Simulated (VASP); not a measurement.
Wanted: the native input for a VASP 6.6.1 run.

```yaml
Task: single point
Functional: LDA
Potentials_or_basis: VASP PAW LDA potentials, release 64 (La, N)
Cutoff: 600 eV
k_mesh: 4 × 4 × 4
Occupations: gaussian, width 0.01 eV
Spin: no spin polarisation
Dipole_correction: no
Further_INCAR_settings: ALGO = Normal; EDIFF = 1e-06; NBANDS = 15
```

The structure of LaN lies in POSCAR:

```
LaN
1.0
    0.0000000000      2.8023844612      2.8023844612
    2.8023844612      0.0000000000      2.8023844612
    2.8023844612      2.8023844612      0.0000000000
La N
1 1
Direct
    0.0000000000      0.0000000000      0.0000000000
    0.2500000000      0.2500000000      0.2500000000
```

These files were run (other wordings do the same):

INCAR

```
SYSTEM = LaN
PREC = Accurate
ENCUT = 600
EDIFF = 1E-6
ISMEAR = 0
SIGMA = 0.01
LREAL = .False.
LASPH = .True.
NELM = 200
ALGO = Normal
ISIF = 2
LWAVE = .False.
LCHARG = .False.
GGA = CA
NBANDS = 15
GGA_COMPAT = .False.
LMAXMIX = 6
```

KPOINTS

```
Automatic mesh
0
Gamma
  4 4 4
  0 0 0
```

Potentials or basis: VASP PAW LDA potentials, release 64 (La, N).

Launch:

```sh
$ cat potpaw_LDA.64/La/POTCAR potpaw_LDA.64/N/POTCAR > POTCAR
$ mpirun -np 1 vasp_std > vasp.out
```

It gave:

```json
{"Pressure": "-5.0 GPa", "Band gap on the k mesh": "1.03 eV (least direct gap 2.14 eV)"}
```

Caveat: the k points lie up to 0.49 Å⁻¹ apart; the structure was generated, so it needn't be the stable form of LaN; spin-orbit coupling is left out, which moves the levels of the heavy elements.

It took 8.2 s on 1 thread of Intel(R) Xeon(R) Platinum 8259CL CPU @ 2.50GHz (Skylake/Cascade Lake), with other jobs on the host, peak memory 0.16 GiB.
